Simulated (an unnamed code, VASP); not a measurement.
# CsSi2N3: VASP beside the unnamed code

```
Cs Si N
1.0
     5.44344    0.00000    0.00000
    -2.72172    4.71416    0.00000
     0.00000    0.00000    2.74126
Cs Si N
1 2 3
Direct
  0.00000 0.00000 0.00000
  0.66667 0.33333 0.00000
  0.33333 0.66667 0.00000
  0.50000 0.00000 0.50000
  0.50000 0.50000 0.50000
  0.00000 0.50000 0.50000
```

Change from the starting cell: species swapped into the NdAl3Ni2 type (P6/mmm, No. 191).

Alike in both runs: functional PBE; k mesh 12 × 12 × 14; occupations gaussian, width 0.1 eV; no spin polarisation.

The unnamed code relaxed the structure, and its values are those at the end. VASP's run is a single point on that final structure, the one shown.

|  | VASP | unnamed code |
| --- | --- | --- |
| version | VASP 6.6.1 | unnamed code |
| potentials or method | VASP PAW PBE potentials, release 64 (Cs_sv, Si, N) | scalar-relativistic, plane waves, PAW |
| plane-wave cutoff (eV) | 520 | 420 |
| valence electrons in the cell | 32 | 32 |

VASP gave:

| Item | Value |
| --- | --- |
| gap on the k mesh at the Fermi level (eV) | none |
| pressure (GPa) | 0.9 |

Q: What did the unnamed code give for the same quantities?

A: gap on the k mesh at the Fermi level (eV): none; pressure (GPa): 0.0.

A gap of «none» marks a metal or a gap that the smearing closes.

Neither program's run includes spin-orbit coupling.

Run times:

|  | VASP | unnamed code |
| --- | --- | --- |
| wall time | not given | 84 s |
| run on | 1 core | 1 thread |
| processor | Intel Xeon 8259CL | Arm Neoverse V1 |
| launch command | `mpirun -np 1 vasp_std > vasp.out` | `dft run input.yaml --threads 1 --pin off --max-ram 2560MiB --backend cpu --events-out ev --progress --plain --runs-dir out` |

Each run was timed once on a shared host, so it is rough. The unnamed code's time covers its whole relaxation, of 5 steps. The unnamed code was a development build. These times show the scale of the cost.
